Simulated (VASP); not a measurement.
Wanted: the native input for a VASP 6.6.1 run.

- Task: electric field gradients
- Functional: PBE
- Potentials or basis: VASP PAW PBE potentials, release 64 (In_d, Se)
- Cutoff: 400 eV
- k mesh: 7 × 7 × 7
- Occupations: fermi-dirac, width 0.01 eV
- Spin: no spin polarisation
- Dipole correction: no
- Further INCAR settings: ALGO = Normal; EDIFF = 1e-08; NBANDS = 27

The structure of InSe lies in POSCAR:

```
InSe
1.0
    1.9999996503      1.1547003365      8.5661701000
   -1.9999996503      1.1547003365      8.5661701000
    0.0000000000     -2.3094006730      8.5661701000
In Se
2 2
Direct
    0.0000000000      0.0000000000      0.0000000000
    0.1122000000      0.1122000000      0.1122000000
    0.6155000000      0.6155000000      0.6155000000
    0.8300000000      0.8300000000      0.8300000000
```

This cell differs from its parent crystal: zz strain of +3 %.

One way to write it, as run:

INCAR

```
PREC = Accurate
ENCUT = 400
EDIFF = 1E-8
ISMEAR = -1
SIGMA = 0.01
LREAL = False
LASPH = True
NELM = 120
ALGO = Normal
ISIF = 2
LWAVE = False
LCHARG = False
GGA = PE
LEFG = True
NBANDS = 27
GGA_COMPAT = False
```

KPOINTS

```
regular mesh
0
Gamma
  7 7 7
```

Potentials or basis: VASP PAW PBE potentials, release 64 (In_d, Se).

Command:

```console
$ cat potpaw_PBE.64/In_d/POTCAR potpaw_PBE.64/Se/POTCAR > POTCAR
$ mpirun -np 1 vasp_std > vasp.out
```

It gave:

```
Pressure                                : 1.4 GPa
Largest force                           : 0.335 eV/Å
Band gap on the k mesh                  : 0.77 eV (least direct gap 0.79 eV)
Largest electric field gradient by atom : In -91.8, -92.0; Se -40.6, -43.5 V/Å²
```

Caveat: the cell differs from its parent crystal (zz strain of +3 %); without QUAD_EFG the Cq values of the log hold for a quadrupole moment of 1 mb, not for the nuclei; spin-orbit coupling is left out, which moves the levels of the heavy elements.

Run time: 8.5 min on 1 thread of Intel(R) Xeon(R) Platinum 8259CL CPU @ 2.50GHz (Skylake/Cascade Lake) (shared host), peak memory 0.52 GiB.
